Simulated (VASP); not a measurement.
# Cu3N (Pm-3m) in VASP: a series of runs

Cu3N is run at these levels: r2SCAN; tasks: relaxation of the atoms.

Everything below comes from runs of VASP 6.6.1. Logs are shortened: lines on timing, memory, paths and dates and some standing lists are left out, and cuts for length are marked.

### Step 1. The cell of the first run

The structure is cubic, space group Pm-3m (No. 221). The conventional cell has a = 3.760 Å, b = 3.760 Å, c = 3.760 Å, α = 90.00°, β = 90.00°, γ = 90.00°. Within 2.5 Å of Cu (site symmetry 4/mmm) lie 2 N at 1.88 Å. N (site symmetry m-3m) has 6 Cu at 1.88 Å within 2.5 Å.

### Step 2. Relaxation of the atoms, r2SCAN

The input, POSCAR:

```
Cu3N
1.0
    3.7600646300      0.0000000000      0.0000000000
    0.0000000000      3.7600646300      0.0000000000
    0.0000000000      0.0000000000      3.7600646300
Cu N
3 1
Direct
    0.5000000000      0.0000000000      0.0000000000
    0.0000000000      0.5000000000      0.0000000000
    0.0000000000      0.0000000000      0.5000000000
    0.0000000000      0.0000000000      0.0000000000
```

The input, INCAR.step1:

```
SYSTEM = Cu3N
  PREC = Accurate
  ENCUT = 580
  ISMEAR = -1
  SIGMA = 0.1
  LREAL = .False.
  LASPH = .True.
  NELM = 120
  GGA = PE
  ALGO = Normal
  EDIFF = 1E-5
  LWAVE = .True.
  LCHARG = .False.
  GGA_COMPAT = .False.
  IBRION = 2
  EDIFFG = -0.01
  NELMIN = 4
  NSW = 100
```

The input, INCAR.step2:

```
SYSTEM = Cu3N
  PREC = Accurate
  ENCUT = 580
  EDIFF = 1E-7
  ISMEAR = -1
  SIGMA = 0.1
  LREAL = .False.
  LASPH = .True.
  NELM = 120
  ALGO = Normal
  ISIF = 2
  LWAVE = .False.
  LCHARG = .False.
  METAGGA = R2SCAN
  LMIXTAU = .True.
  IBRION = 2
  NSW = 50
  EDIFFG = -0.01
  ISTART = 1
  GGA_COMPAT = .False.
  NELMIN = 4
```

The input, KPOINTS:

```
regular mesh
0
Gamma
  9 9 9
  0 0 0
```

Potentials or basis: VASP PAW PBE potentials, release 64 (Cu, N).

The run is started by

```bash
$ cat potpaw_PBE.64/Cu/POTCAR potpaw_PBE.64/N/POTCAR > POTCAR
$ cp INCAR.step1 INCAR
$ mpirun -np 1 vasp_std > vasp.out
$ cp INCAR.step2 INCAR
$ mpirun -np 1 vasp_std > vasp.out
```

OUTCAR:

```text
SYSTEM = Cu3N
   PREC = Accurate
   ENCUT = 580
   EDIFF = 1E-7
   ISMEAR = -1
   LREAL = .False.
   LASPH = .True.
   NELM = 120
   ISIF = 2
   METAGGA = R2SCAN
   IBRION = 2
   NSW = 50
   EDIFFG = -0.01
   ISTART = 1
   NELMIN = 4

 ion  position               nearest neighbor table
   1  0.500  0.000  0.000-   4 1.88   4 1.88   2 2.66   3 2.66   2 2.66   2 2.66   3 2.66   3 2.66
                             3 2.66   2 2.66
   2  0.000  0.500  0.000-   4 1.88   4 1.88   1 2.66   3 2.66   1 2.66   3 2.66   3 2.66   3 2.66
                             1 2.66   1 2.66
   3  0.000  0.000  0.500-   4 1.88   4 1.88   1 2.66   1 2.66   2 2.66   2 2.66   2 2.66   2 2.66
                             1 2.66   1 2.66
   4  0.000  0.000  0.000-   1 1.88   2 1.88   3 1.88   3 1.88   2 1.88   1 1.88

  LATTYP: Found a simple cubic cell.
 ALAT       =     3.7600646300

  Lattice vectors:

 A1 = (   3.7600646300,   0.0000000000,   0.0000000000)
 A2 = (   0.0000000000,   3.7600646300,   0.0000000000)
 A3 = (   0.0000000000,   0.0000000000,   3.7600646300)

Analysis of symmetry for initial positions (statically):
=====================================================================
 Subroutine PRICEL returns:
 Original cell was already a primitive cell.

 Routine SETGRP: Setting up the symmetry group for a
 simple cubic supercell.

 Subroutine GETGRP returns: Found 48 space group operations
 (whereof 48 operations were pure point group operations)
 out of a pool of 48 trial point group operations.

The static configuration has the point symmetry O_h .

Analysis of symmetry for dynamics (positions and initial velocities):
=====================================================================
 Subroutine PRICEL returns:
 Original cell was already a primitive cell.

 Routine SETGRP: Setting up the symmetry group for a
 simple cubic supercell.

 Subroutine GETGRP returns: Found 48 space group operations
 (whereof 48 operations were pure point group operations)
 out of a pool of 48 trial point group operations.

The dynamic configuration has the point symmetry O_h .

 Subroutine INISYM returns: Found 48 space group operations
 (whereof 48 operations are pure point group operations),
 and found     1 'primitive' translations

----------------------------------------------------------------------------------------

                                     Primitive cell

  volume of cell :      53.1601

  direct lattice vectors                    reciprocal lattice vectors
     3.760064630  0.000000000  0.000000000     0.265952875  0.000000000  0.000000000
     0.000000000  3.760064630  0.000000000     0.000000000  0.265952875  0.000000000
     0.000000000  0.000000000  3.760064630     0.000000000  0.000000000  0.265952875

  length of vectors
     3.760064630  3.760064630  3.760064630     0.265952875  0.265952875  0.265952875

  position of ions in fractional coordinates (direct lattice)
     0.500000000  0.000000000  0.000000000
     0.000000000  0.500000000  0.000000000
     0.000000000  0.000000000  0.500000000
     0.000000000  0.000000000  0.000000000

  ion indices of the primitive-cell ions
   primitive index   ion index
                 1           1
                 2           2
                 3           3
                 4           4

----------------------------------------------------------------------------------------

 KPOINTS: regular mesh

Automatic generation of k-mesh.
 Grid dimensions read from file:
 generate k-points for:    9    9    9

 Generating k-lattice:

  Cartesian coordinates                     Fractional coordinates (reciprocal lattice)
     0.029550319  0.000000000  0.000000000     0.111111111  0.000000000  0.000000000
     0.000000000  0.029550319  0.000000000     0.000000000  0.111111111  0.000000000
     0.000000000  0.000000000  0.029550319     0.000000000  0.000000000  0.111111111

  Length of vectors
     0.029550319  0.029550319  0.029550319

  Shift w.r.t. Gamma in fractional coordinates (k-lattice)
     0.000000000  0.000000000  0.000000000

 Subroutine IBZKPT returns following result:
 ===========================================

 Found     35 irreducible k-points:

 Following reciprocal coordinates:
            Coordinates               Weight
  0.000000  0.000000  0.000000      1.000000
  0.111111  0.000000  0.000000      6.000000
  0.222222  0.000000  0.000000      6.000000
  0.333333  0.000000  0.000000      6.000000
  0.444444  0.000000  0.000000      6.000000
  0.111111  0.111111  0.000000     12.000000
[... 16 lines left out ...]
  0.333333  0.333333  0.111111     24.000000
  0.444444  0.333333  0.111111     48.000000
 [... further k-points ...]
   k-points           NKPTS =     35   k-points in BZ     NKDIM =     35   number of bands    NBANDS=     23
   number of dos      NEDOS =    301   number of ions     NIONS =      4
   total plane-waves  NPLWV =  27000
   dimension x,y,z NGX =    30 NGY =   30 NGZ =   30
[... 84 lines left out ...]
      1     -12.8498      2.00000
      2      -0.5896      2.00000
      3      -0.0797      2.00000
      4      -0.0797      2.00000
      5      -0.0500      2.00000
      6       1.0397      2.00000
[... 15 lines left out ...]
     22      11.1552      0.00000
     23      12.3861      0.00000

 k-point     3 :       0.2222    0.0000    0.0000
  band No.  band energies     occupation
      1     -12.7238      2.00000
      2      -1.4362      2.00000
      3      -0.3523      2.00000
      4      -0.3522      2.00000
      5       0.1743      2.00000
      6       1.0753      2.00000
[... 15 lines left out ...]
     22      11.4016      0.00000
     23      12.5450      0.00000

 k-point     4 :       0.3333    0.0000    0.0000
  band No.  band energies     occupation
      1     -12.5718      2.00000
      2      -2.2376      2.00000
      3      -0.5780      2.00000
      4      -0.5780      2.00000
      5       0.5772      2.00000
      6       1.1181      2.00000
[... 15 lines left out ...]
     22      11.8406      0.00000
     23      12.7400      0.00000

 k-point     5 :       0.4444    0.0000    0.0000
  band No.  band energies     occupation
      1     -12.4667      2.00000
      2      -2.7009      2.00000
      3      -0.7005      2.00000
      4      -0.7005      2.00000
      5       0.9918      2.00000
      6       1.1475      2.00000
[... 15 lines left out ...]
     22      12.4961      0.00000
     23      12.8800      0.00000

 k-point     6 :       0.1111    0.1111    0.0000
  band No.  band energies     occupation
      1     -12.8018      2.00000
      2      -0.6931      2.00000
      3      -0.5219      2.00000
      4      -0.2074      2.00000
      5       0.0701      2.00000
      6       1.1023      2.00000
[... 15 lines left out ...]
     22      10.5777      0.00000
     23      12.4489      0.00000

 k-point     7 :       0.2222    0.1111    0.0000
  band No.  band energies     occupation
      1     -12.6755      2.00000
      2      -1.4723      2.00000
      3      -0.7549      2.00000
      4      -0.4522      2.00000
      5       0.2934      2.00000
      6       1.1625      2.00000
[... 353 lines left out ...]
     22       9.9724      0.00000
     23      11.5601      0.00000

 k-point    21 :       0.3333    0.2222    0.1111
  band No.  band energies     occupation
      1     -12.3457      2.00000
      2      -2.3445      2.00000
      3      -1.7031      2.00000
      4      -1.1368      2.00000
      5       0.9999      2.00000
      6       1.4782      2.00000
[... 15 lines left out ...]
     22       9.9841      0.00000
     23      11.9287      0.00000

 k-point    22 :       0.4444    0.2222    0.1111
  band No.  band energies     occupation
      1     -12.2391      2.00000
      2      -2.7831      2.00000
      3      -1.7662      2.00000
      4      -1.2269      2.00000
      5       1.3608      2.00000
      6       1.5321      2.00000
[... 15 lines left out ...]
     22       9.9232      0.00000
     23      12.0198      0.00000

 k-point    23 :       0.3333    0.3333    0.1111
  band No.  band energies     occupation
      1     -12.1901      2.00000
      2      -2.4180      2.00000
      3      -2.4040      2.00000
      4      -1.2844      2.00000
      5       1.3175      2.00000
      6       1.6409      2.00000
[... 15 lines left out ...]
     22       9.9608      0.00000
     23      11.3658      0.00000

 k-point    24 :       0.4444    0.3333    0.1111
  band No.  band energies     occupation
      1     -12.0823      2.00000
      2      -2.8350      2.00000
      3      -2.4534      2.00000
      4      -1.3710      2.00000
      5       1.6036      2.00000
      6       1.7098      2.00000
[... 15 lines left out ...]
     22       9.8997      0.00000
     23      11.0678      0.00000

 [... further k-points ...]

------------------------ aborting loop because EDIFF is reached ----------------------------------------

  FORCE on cell =-STRESS in cart. coord.  units (eV):
  Direction    XX          YY          ZZ          XY          YZ          ZX
  --------------------------------------------------------------------------------------
  -------------------------------------------------------------------------------------
  Total        1.2672692      1.2672692      1.2672692     -0.0000000     -0.0000000      0.0000000
  in kB       38.1938592     38.1938592     38.1938592     -0.0000000     -0.0000000      0.0000000
  external PRESSURE =      38.1938592 kB  Pullay stress =       0.0000000 kB

 VOLUME and BASIS-vectors are now :
 -----------------------------------------------------------------------------
  energy-cutoff  :      580.00
  volume of cell :       53.16
      direct lattice vectors                 reciprocal lattice vectors
     3.760064630  0.000000000  0.000000000     0.265952875  0.000000000  0.000000000
     0.000000000  3.760064630  0.000000000     0.000000000  0.265952875  0.000000000
     0.000000000  0.000000000  3.760064630     0.000000000  0.000000000  0.265952875

 POSITION                                       TOTAL-FORCE (eV/Angst)
 -----------------------------------------------------------------------------------
      1.88003      0.00000      0.00000         0.000000      0.000000      0.000000
      0.00000      1.88003      0.00000         0.000000      0.000000      0.000000
      0.00000      0.00000      1.88003         0.000000      0.000000      0.000000
      0.00000      0.00000      0.00000         0.000000      0.000000      0.000000
 -----------------------------------------------------------------------------------
    total drift:                                0.000000      0.000000      0.000000

  FREE ENERGIE OF THE ION-ELECTRON SYSTEM (eV)
  ---------------------------------------------------
  free  energy   TOTEN  =       -40.7019115100 eV

  energy  without entropy=      -40.6992389475  energy(sigma->0) =      -40.70057523

 reached required accuracy - stopping structural energy minimisation
```

Wall time 2.8 min (1 thread of Intel Xeon Platinum 8488C (Sapphire Rapids), shared host); peak memory 0.19 GiB.

Results:

```yaml
Free_energy: -40.7019 eV
Pressure_after_relaxing: 3.8 GPa
Band_gap_on_the_k_mesh: 0.75 eV (least direct gap 1.20 eV)
```

Final structure:
```cif
data_structure
_symmetry_space_group_name_H-M 'P 1'
_symmetry_Int_Tables_number 1
_cell_length_a 3.7601
_cell_length_b 3.7601
_cell_length_c 3.7601
_cell_angle_alpha 90.000
_cell_angle_beta 90.000
_cell_angle_gamma 90.000
_cell_volume 53.16
loop_
_atom_site_label
_atom_site_type_symbol
_atom_site_fract_x
_atom_site_fract_y
_atom_site_fract_z
_atom_site_occupancy
Cu1 Cu 0.50000 0.00000 0.00000 1
Cu2 Cu 0.00000 0.50000 0.00000 1
Cu3 Cu 0.00000 0.00000 0.50000 1
N1 N 0.00000 0.00000 0.00000 1
```

Levels at points of the mesh, in eV from the valence-band top:
| k point | band 16 | band 17 | band 18 | band 19 | band 20 | band 21 | band 22 | band 23 |
| --- | --- | --- | --- | --- | --- | --- | --- | --- |
| (0.00, 0.00, 0.00) | -1.86 | -1.86 | -1.86 | -1.78 | 1.45 | 6.01 | 6.01 | 7.26 |

Caveat: the relaxation stopped at its first step, so nothing moved; semilocal functionals underestimate gaps, and a narrow one can read as zero; the PAW data sets were made with another functional, which shifts forces and pressure a little; an odd mesh through Γ misses points on the zone boundary, where band edges can lie.

### Step 3. Relaxation of the atoms, r2SCAN

This run uses another cell than the first one, of 13.83 Å³/atom.

The input, POSCAR:

```
Cu3N
1.0
    3.8105413200      0.0000000000      0.0000000000
    0.0000000000      3.8105413200      0.0000000000
    0.0000000000      0.0000000000      3.8105413200
Cu N
3 1
Direct
    0.5000000000      0.0000000000      0.0000000000
    0.0000000000      0.5000000000      0.0000000000
    0.0000000000      0.0000000000      0.5000000000
    0.0000000000      0.0000000000      0.0000000000
```

The input, INCAR.step1:

```
SYSTEM = Cu3N
  PREC = Accurate
  ENCUT = 580
  ISMEAR = -1
  SIGMA = 0.1
  LREAL = .FALSE.
  LASPH = .TRUE.
  NELM = 120
  GGA = PE
  ALGO = Normal
  EDIFF = 1E-5
  LWAVE = .TRUE.
  LCHARG = .FALSE.
  GGA_COMPAT = .FALSE.
  IBRION = 2
  EDIFFG = -0.01
  NELMIN = 4
  NSW = 100
```

The input, INCAR.step2:

```
SYSTEM = Cu3N
  PREC = Accurate
  ENCUT = 580
  EDIFF = 1E-7
  ISMEAR = -1
  SIGMA = 0.1
  LREAL = .FALSE.
  LASPH = .TRUE.
  NELM = 120
  ALGO = Normal
  ISIF = 2
  LWAVE = .FALSE.
  LCHARG = .FALSE.
  METAGGA = R2SCAN
  LMIXTAU = .TRUE.
  IBRION = 2
  NSW = 50
  EDIFFG = -0.01
  ISTART = 1
  GGA_COMPAT = .FALSE.
  NELMIN = 4
```

The input, KPOINTS:

```
regular mesh
0
G
  9 9 9
  0 0 0
```

Potentials or basis: VASP PAW PBE potentials, release 64 (Cu, N).

The run is started by

```bash
$ cat potpaw_PBE.64/Cu/POTCAR potpaw_PBE.64/N/POTCAR > POTCAR
$ cp INCAR.step1 INCAR
$ mpirun -np 1 vasp_std > vasp.out
$ cp INCAR.step2 INCAR
$ mpirun -np 1 vasp_std > vasp.out
```

Run time: 3.5 min. Hardware: 1 thread of Oxide Virtual Turin-like, shared host; peak memory 0.16 GiB.

It converged, with:

```yaml
Free_energy: -40.7167 eV
Pressure_after_relaxing: -1.6 GPa
Band_gap_on_the_k_mesh: 0.84 eV (least direct gap 1.29 eV)
```

Final structure:
```
Cu N
1.0
     3.81054    0.00000    0.00000
     0.00000    3.81054    0.00000
     0.00000    0.00000    3.81054
Cu N
3 1
Direct
  0.50000 0.00000 0.00000
  0.00000 0.50000 0.00000
  0.00000 0.00000 0.50000
  0.00000 0.00000 0.00000
```

Levels at points of the mesh, in eV from the valence-band top:
```tsv
k point	band 16	band 17	band 18	band 19	band 20	band 21	band 22	band 23
(0.00, 0.00, 0.00)	-1.77	-1.77	-1.77	-1.70	1.32	5.83	5.83	7.18
```

Caveat: the relaxation stopped at its first step, so nothing moved; the PAW data sets were made with another functional, which shifts forces and pressure a little; an odd mesh through Γ misses points on the zone boundary, where band edges can lie. r2SCAN opens gaps a little over a GGA but as a rule still falls short of measured ones.

### Step 4. Relaxation of the atoms, r2SCAN

This run uses another cell than the first one, of 12.75 Å³/atom.

The input, POSCAR:

```
Cu3N
1.0
    3.7081950400      0.0000000000      0.0000000000
    0.0000000000      3.7081950400      0.0000000000
    0.0000000000      0.0000000000      3.7081950400
Cu N
3 1
Direct
    0.5000000000      0.0000000000      0.0000000000
    0.0000000000      0.5000000000      0.0000000000
    0.0000000000      0.0000000000      0.5000000000
    0.0000000000      0.0000000000      0.0000000000
```

The input, INCAR.step1:

```
PREC = Accurate ; ENCUT = 580
ISMEAR = -1 ; SIGMA = 0.1
LREAL = False ; LASPH = True
NELM = 120 ; GGA = PE
ALGO = Normal ; EDIFF = 1E-5
LWAVE = True ; LCHARG = False
GGA_COMPAT = False ; IBRION = 2
EDIFFG = -0.01 ; NELMIN = 4
NSW = 100
```

The input, INCAR.step2:

```
PREC = Accurate ; ENCUT = 580
EDIFF = 1E-7 ; ISMEAR = -1
SIGMA = 0.1 ; LREAL = False
LASPH = True ; NELM = 120
ALGO = Normal ; ISIF = 2
LWAVE = False ; LCHARG = False
METAGGA = R2SCAN ; LMIXTAU = True
IBRION = 2 ; NSW = 50
EDIFFG = -0.01 ; ISTART = 1
GGA_COMPAT = False ; NELMIN = 4
```

The input, KPOINTS:

```
Automatic mesh
0
Gamma
  9 9 9
```

The run is started by

```bash
$ cat potpaw_PBE.64/Cu/POTCAR potpaw_PBE.64/N/POTCAR > POTCAR
$ cp INCAR.step1 INCAR
$ mpirun -np 1 vasp_std > vasp.out
$ cp INCAR.step2 INCAR
$ mpirun -np 1 vasp_std > vasp.out
```

It took 4.6 min on 1 thread of Oxide Virtual Turin-like, shared host; peak memory 0.16 GiB.

The run converged. Its results:

| Quantity | Value |
| --- | --- |
| Free energy | -40.6053 eV |
| Pressure after relaxing | 10.6 GPa |
| Band gap on the k mesh | 0.65 eV (least direct gap 1.12 eV) |

Final structure:
```yaml
crystal:
  lattice:
    - [3.70820, 0.00000, 0.00000]
    - [0.00000, 3.70820, 0.00000]
    - [0.00000, 0.00000, 3.70820]
  atoms:
    - { symbol: Cu, position: [0.50000, 0.00000, 0.00000] }
    - { symbol: Cu, position: [0.00000, 0.50000, 0.00000] }
    - { symbol: Cu, position: [0.00000, 0.00000, 0.50000] }
    - { symbol: N, position: [0.00000, 0.00000, 0.00000] }
```

Levels at points of the mesh, in eV from the valence-band top:
```tsv
k point	band 16	band 17	band 18	band 19	band 20	band 21	band 22	band 23
(0.00, 0.00, 0.00)	-1.97	-1.97	-1.97	-1.88	1.59	6.20	6.20	7.34
```

Caveat: the relaxation stopped at its first step, so nothing moved; semilocal functionals underestimate gaps, and a narrow one can read as zero; the PAW data sets were made with another functional, which shifts forces and pressure a little; an odd mesh through Γ misses points on the zone boundary, where band edges can lie.

### Step 5. Overview

```csv
cell,gap on the mesh (eV),pressure (GPa)
"atoms relaxed from a = 3.760 Å, 4 atoms",0.75,3.8
"atoms relaxed from a = 3.811 Å, 4 atoms",0.84,-1.6
"atoms relaxed from a = 3.708 Å, 4 atoms",0.65,10.6
```

Alike in all rows: task relaxation of the atoms; level r2SCAN; potentials or basis VASP PAW PBE potentials, release 64 (Cu, N); no spin polarisation; k mesh 9 × 9 × 9; cutoff (eV) 580; smearing fermi-dirac 0.1 eV.

Caveats: the relaxation stopped at its first step, so nothing moved; the PAW data sets were made with another functional, which shifts forces and pressure a little; an odd mesh through Γ misses points on the zone boundary, where band edges can lie; semilocal functionals underestimate gaps, and a narrow one can read as zero (at least some runs).

Absolute energies hang on the potentials; compare differences alone.
